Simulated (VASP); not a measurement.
# MoS2 (P1) in VASP: single point with PBEsol

Aim: the single point of MoS2 with PBEsol.

Everything below comes from runs of VASP 6.6.1. Logs are shortened: lines on timing, memory, paths and dates and some standing lists are left out, and cuts for length are marked.

## (1) The cell of the first run

The typed cell holds 3 atoms: a = 6.313 Å, b = 6.417 Å, c = 6.443 Å, α = 28.85°, β = 28.32°, γ = 28.77°.

## (2) Single point, PBEsol (equal xy, yz and zx shear strains of -3 %)

Contents of INCAR:

```
PREC = Accurate
ENCUT = 520
EDIFF = 1E-6
ISMEAR = -1
SIGMA = 0.05
LREAL = F
LASPH = T
NELM = 80
ALGO = Normal
ISIF = 2
LWAVE = F
LCHARG = F
GGA = PS
NBANDS = 20
```

Contents of KPOINTS:

```
regular mesh
0
Gamma
  13 13 13
```

Contents of POSCAR:

```
MoS2
1.0
    1.4759542120      0.7975072014      6.0859112998
   -1.6870465016      0.8449522120      6.1333563105
   -0.0644575603     -1.9180092634      6.1507223897
Mo S
1 2
Direct
    0.0000000000      0.0000000000      0.0000000000
    0.7484000000      0.7484000000      0.7484000000
    0.5849000000      0.5849000000      0.5849000000
```

Potentials or basis: VASP PAW PBE potentials, release 64 (Mo_sv, S).

Run with:

```sh
cat potpaw_PBE.64/Mo_sv/POTCAR potpaw_PBE.64/S/POTCAR > POTCAR
mpirun -np 1 vasp_std > vasp.out
```

OUTCAR:

```text
PREC = Accurate
   ENCUT = 520
   EDIFF = 1E-6
   ISMEAR = -1
   LREAL = F
   LASPH = T
   NELM = 80
   ISIF = 2
   GGA = PS

 ion  position               nearest neighbor table
   1  0.000  0.000  0.000-   2 2.30   3 2.33   3 2.37   3 2.39   2 2.40   2 2.40
   2  0.748  0.748  0.748-   1 2.30   1 2.40   1 2.40
   3  0.585  0.585  0.585-   1 2.33   1 2.37   1 2.39

  LATTYP: Found a triclinic cell.
 ALAT       =     3.1637123087
 B/A-ratio  =     1.0128051678
 C/A-ratio  =     1.9954107107
 COS(alpha) =     0.0146862889
 COS(beta)  =     0.2173950167
 COS(gamma) =     0.5191268021

  Lattice vectors:

 A1 = (  -3.1630007136,   0.0474450106,   0.0474450107)
 A2 = (  -1.6225889413,   2.7629614754,  -0.0173660792)
 A3 = (  -1.4759542120,  -0.7975072014,  -6.0859112998)

Analysis of symmetry for initial positions (statically):
=====================================================================
 Subroutine PRICEL returns:
 Original cell was already a primitive cell.

 Routine SETGRP: Setting up the symmetry group for a
 triclinic supercell.

 Subroutine GETGRP returns: Found  1 space group operations
 (whereof  1 operations were pure point group operations)
 out of a pool of  2 trial point group operations.

The static configuration has the point symmetry C_1 .

Analysis of symmetry for dynamics (positions and initial velocities):
=====================================================================
 Subroutine PRICEL returns:
 Original cell was already a primitive cell.

 Routine SETGRP: Setting up the symmetry group for a
 triclinic supercell.

 Subroutine GETGRP returns: Found  1 space group operations
 (whereof  1 operations were pure point group operations)
 out of a pool of  2 trial point group operations.

The dynamic configuration has the point symmetry C_1 .

 Subroutine INISYM returns: Found  1 space group operations
 (whereof  1 operations are pure point group operations),
 and found     1 'primitive' translations

----------------------------------------------------------------------------------------

                                     Primitive cell

  volume of cell :      53.0177

  direct lattice vectors                    reciprocal lattice vectors
     1.475954212  0.797507201  6.085911300     0.319910295  0.188261992  0.062059195
    -1.687046502  0.844952212  6.133356310    -0.312689664  0.178628490  0.052425693
    -0.064457560 -1.918009263  6.150722390    -0.004732542 -0.364402394  0.048899587

  length of vectors
     6.312905426  6.417018760  6.443159181     0.376346274  0.363911276  0.367699159

  position of ions in fractional coordinates (direct lattice)
     0.000000000  0.000000000  0.000000000
     0.748400000  0.748400000  0.748400000
     0.584900000  0.584900000  0.584900000

  ion indices of the primitive-cell ions
   primitive index   ion index
                 1           1
                 2           2
                 3           3

----------------------------------------------------------------------------------------

 KPOINTS: regular mesh

Automatic generation of k-mesh.
 Grid dimensions read from file:
 generate k-points for:   13   13   13

 Generating k-lattice:

  Cartesian coordinates                     Fractional coordinates (reciprocal lattice)
     0.024608484  0.014481692  0.004773784     0.076923077  0.000000000 -0.000000000
    -0.024053051  0.013740653  0.004032746     0.000000000  0.076923077  0.000000000
    -0.000364042 -0.028030953  0.003761507    -0.000000000  0.000000000  0.076923077

  Length of vectors
     0.028949713  0.027993175  0.028284551

  Shift w.r.t. Gamma in fractional coordinates (k-lattice)
     0.000000000  0.000000000  0.000000000

 Subroutine IBZKPT returns following result:
 ===========================================

 Found   1099 irreducible k-points:

 Following reciprocal coordinates:
            Coordinates               Weight
  0.000000  0.000000  0.000000      1.000000
  0.076923  0.000000  0.000000      2.000000
  0.153846  0.000000 -0.000000      2.000000
  0.230769  0.000000  0.000000      2.000000
  0.307692  0.000000 -0.000000      2.000000
  0.384615  0.000000  0.000000      2.000000
[... 16 lines left out ...]
  0.153846  0.153846  0.000000      2.000000
  0.230769  0.153846  0.000000      2.000000
 [... further k-points ...]
   k-points           NKPTS =   1099   k-points in BZ     NKDIM =   1099   number of bands    NBANDS=     20
   number of dos      NEDOS =    301   number of ions     NIONS =      3
   total plane-waves  NPLWV = 110592
   dimension x,y,z NGX =    48 NGY =   48 NGZ =   48
   dimension x,y,z NGXF=    96 NGYF=   96 NGZF=   96
   ions per type =               1   2
   NGX,Y,Z   is equivalent  to a cutoff of  12.64, 12.44, 12.38 a.u.
   NGXF,Y,Z  is equivalent  to a cutoff of  25.28, 24.87, 24.77 a.u.
 SYSTEM =  unknown system
   PREC   = accura    normal or accurate (medium, high low for compatibility)
   ISTART =      0    job   : 0-new  1-cont  2-samecut
   ICHARG =      2    charge: 1-file 2-atom 10-const
   ISPIN  =      1    spin polarized calculation?
   LNONCOLLINEAR =      F non collinear calculations
   LSORBIT =      F    spin-orbit coupling
   LASPH  =      T    aspherical Exc in radial PAW
   ENCUT  =  520.0 eV  38.22 Ry    6.18 a.u.  11.74 11.93 11.98*2*pi/ulx,y,z
   NELM   =     80;   NELMIN=  2; NELMDL= -5     # of ELM steps
   EDIFF  = 0.1E-05   stopping-criterion for ELM
   LREAL  =      F    real-space projection
   EDIFFG = 0.1E-04   stopping-criterion for IOM
   NSW    =      0    number of steps for IOM
   IBRION =     -1    ionic relax: 0-MD 1-quasi-New 2-CG
   NFREE  =      0    steps in history (QN), initial steepest desc. (CG)
   ISIF   =      2    stress and relaxation
   ISYM   =      2    0-nonsym 1-usesym 2-fastsym
   POTIM  = 0.5000    time-step for ionic-motion
   TEBEG  =    0.0;   TEEND  =   0.0 temperature during run
   PSTRESS=    0.0 pullay stress
   NELECT =      26.0000    total number of electrons
   NUPDOWN=      -1.0000    fix difference up-down
   EMIN   =  10.00;   EMAX   =-10.00  energy-range for DOS
   EFERMI =   0.00;   METHOD = LEGACY
   ISMEAR =    -1;   SIGMA  =   0.05  broadening in eV -4-tet -1-fermi 0-gaus
   EFERMI_NEDOS =   21; number of points for ismear=-14 and -15
   IALGO  =     38    algorithm
   IMIX   =      4    mixing-type and parameters
     AMIX     =   0.40;   BMIX     =  1.00
     AMIX_MAG =   1.60;   BMIX_MAG =  1.00
  volume/ion in A,a.u.               =      17.67       119.26
  Fermi-wavevector in a.u.,A,eV,Ry     =   1.290998  2.439633 22.676517  1.666677
  Thomas-Fermi vector in A             =   2.422795
   LORBIT       =      0    0 simple, 1 ext, 2 COOP (PROOUT), +10 PAW based schemes
   GGA     = PS    functional components
   LHFCALC =     F    Hartree Fock is set to
   AEXX    =    0.0000 exact exchange contribution
   IVDW    =     0    specifies the selected vdW correction
   LEPSILON=     F    determine dielectric tensor
   LRPA    =     F    only Hartree local field effects (RPA)
 non-spin polarized calculation
  energy-cutoff  :      520.00
  volume of cell :       53.02
 maximum number of plane-waves:      1450
   NGX = 23   NGY = 23   NGZ = 23

 number of electron      26.0000001 magnetization

 Free energy of the ion-electron system (eV)
  ---------------------------------------------------
  ext. energy  EPLUGINS =         0.00000000
  ---------------------------------------------------
  free energy    TOTEN  =       -23.33487841 eV

  energy without entropy =      -23.33487036  energy(sigma->0) =      -23.33487439

 E-fermi :   8.0384     XC(G=0): -10.9776

 val. band max:        7.7503136011   @ k =   0.4615   0.4615   0.4615
 cond. band min:       8.4515776809   @ k =  -0.0000  -0.3077   0.3077
 fundamental gap:      0.7012640798
 Fermi energy:         8.0384140750

 k-point     1 :       0.0000    0.0000    0.0000
  band No.  band energies     occupation
      1     -53.8474      2.00000
      2     -28.0666      2.00000
      3     -27.8602      2.00000
      4     -27.8162      2.00000
      5      -7.6186      2.00000
      6      -5.7531      2.00000
[... 12 lines left out ...]
     19      15.7133      0.00000
     20      15.8827      0.00000

 k-point     2 :       0.0769    0.0000    0.0000
  band No.  band energies     occupation
      1     -53.8448      2.00000
      2     -28.0614      2.00000
      3     -27.8685      2.00000
      4     -27.8400      2.00000
      5      -7.5202      2.00000
      6      -5.7284      2.00000
[... 12 lines left out ...]
     19      15.9079      0.00000
     20      16.1964      0.00000

 k-point     3 :       0.1538    0.0000   -0.0000
  band No.  band energies     occupation
      1     -53.8375      2.00000
      2     -28.0474      2.00000
      3     -27.9191      2.00000
      4     -27.8776      2.00000
      5      -7.2381      2.00000
      6      -5.6568      2.00000
[... 12 lines left out ...]
     19      16.0094      0.00000
     20      16.8489      0.00000

 k-point     4 :       0.2308    0.0000    0.0000
  band No.  band energies     occupation
      1     -53.8271      2.00000
      2     -28.0355      2.00000
      3     -28.0081      2.00000
      4     -27.9036      2.00000
      5      -6.8119      2.00000
      6      -5.5468      2.00000
[... 12 lines left out ...]
     19      15.9796      0.00000
     20      16.8009      0.00000

 k-point     5 :       0.3077    0.0000   -0.0000
  band No.  band energies     occupation
      1     -53.8161      2.00000
      2     -28.1231      2.00000
      3     -28.0023      2.00000
      4     -27.9294      2.00000
      5      -6.3114      2.00000
      6      -5.4164      2.00000
[... 12 lines left out ...]
     19      15.1815      0.00000
     20      16.0172      0.00000
[... 353 lines left out ...]
      6      -5.6661      2.00000
[... 12 lines left out ...]
     19      16.0621      0.00000
     20      16.6634      0.00000

 k-point    22 :       0.0769    0.1538    0.0000
  band No.  band energies     occupation
      1     -53.8409      2.00000
      2     -28.0532      2.00000
      3     -27.9216      2.00000
      4     -27.8375      2.00000
      5      -7.3422      2.00000
      6      -5.7018      2.00000
[... 12 lines left out ...]
     19      16.1025      0.00000
     20      16.6550      0.00000

 k-point    23 :       0.1538    0.1538    0.0000
  band No.  band energies     occupation
      1     -53.8381      2.00000
      2     -28.0483      2.00000
      3     -27.9328      2.00000
      4     -27.8579      2.00000
      5      -7.2352      2.00000
      6      -5.6907      2.00000
[... 12 lines left out ...]
     19      16.1292      0.00000
     20      16.6811      0.00000

 k-point    24 :       0.2308    0.1538    0.0000
  band No.  band energies     occupation
      1     -53.8313      2.00000
      2     -28.0368      2.00000
      3     -27.9842      2.00000
      4     -27.8852      2.00000
      5      -6.9586      2.00000
      6      -5.6314      2.00000
[... 12 lines left out ...]
     19      16.1931      0.00000
     20      16.4517      0.00000

 [... further k-points ...]
[... 5 lines left out ...]
  --------------------------------------------------------------------------------------
  -------------------------------------------------------------------------------------
  Total        0.7304779      0.7140814      3.2294597      0.9350619      1.5615529      1.5877897
  in kB       22.0748088     21.5793132     97.5932441     28.2572735     47.1896307     47.9824985
  external PRESSURE =      47.0824554 kB  Pullay stress =       0.0000000 kB

 VOLUME and BASIS-vectors are now :
 -----------------------------------------------------------------------------
  energy-cutoff  :      520.00
  volume of cell :       53.02
      direct lattice vectors                 reciprocal lattice vectors
     1.475954212  0.797507201  6.085911300     0.319910295  0.188261992  0.062059195
    -1.687046502  0.844952212  6.133356310    -0.312689664  0.178628490  0.052425693
    -0.064457560 -1.918009263  6.150722390    -0.004732542 -0.364402394  0.048899587

 POSITION                                       TOTAL-FORCE (eV/Angst)
 -----------------------------------------------------------------------------------
      0.00000      0.00000      0.00000        -0.345055     -0.016221     -0.081039
     -0.20622     -0.20622     13.74810         0.672548      0.513025      1.106552
     -0.16117     -0.16117     10.74461        -0.327493     -0.496805     -1.025513
 -----------------------------------------------------------------------------------
    total drift:                               -0.000028     -0.000006     -0.000024

  FREE ENERGIE OF THE ION-ELECTRON SYSTEM (eV)
  ---------------------------------------------------
  free  energy   TOTEN  =       -23.3348784068 eV

  energy  without entropy=      -23.3348703635  energy(sigma->0) =      -23.33487439
```

Wall time 57 min (1 thread of Oxide Virtual Turin-like, shared host); peak memory 1.1 GiB.

Results:

| Item | Value |
| --- | --- |
| Free energy | -23.3349 eV |
| Pressure | 4.7 GPa |
| Largest force | 1.393 eV/Å |
| Band gap on the k mesh | 0.70 eV (least direct gap 1.72 eV) |

Forces in eV/Å, atoms in the order of the input:
```
Mo  -0.345 -0.016 -0.081
S    0.673  0.513  1.107
S   -0.327 -0.497 -1.026
```

Stress tensor (GPa, compression positive):
```
2.21 2.83 4.80
2.83 2.16 4.72
4.80 4.72 9.76
```

Levels at points of the mesh, in eV from the valence-band top:
```
           k point  band 10  band 11  band 12  band 13  band 14  band 15  band 16  band 17
(0.00, 0.00, 0.00)    -2.71    -2.63    -1.31    -1.18     1.75     1.97     2.34     2.60
```

Caveat: the cell differs from its parent crystal (equal xy, yz and zx shear strains of -3 %); the stress differs along the axes, from 2 to 10 GPa; the PAW data sets were made with another functional, which shifts forces and pressure a little.
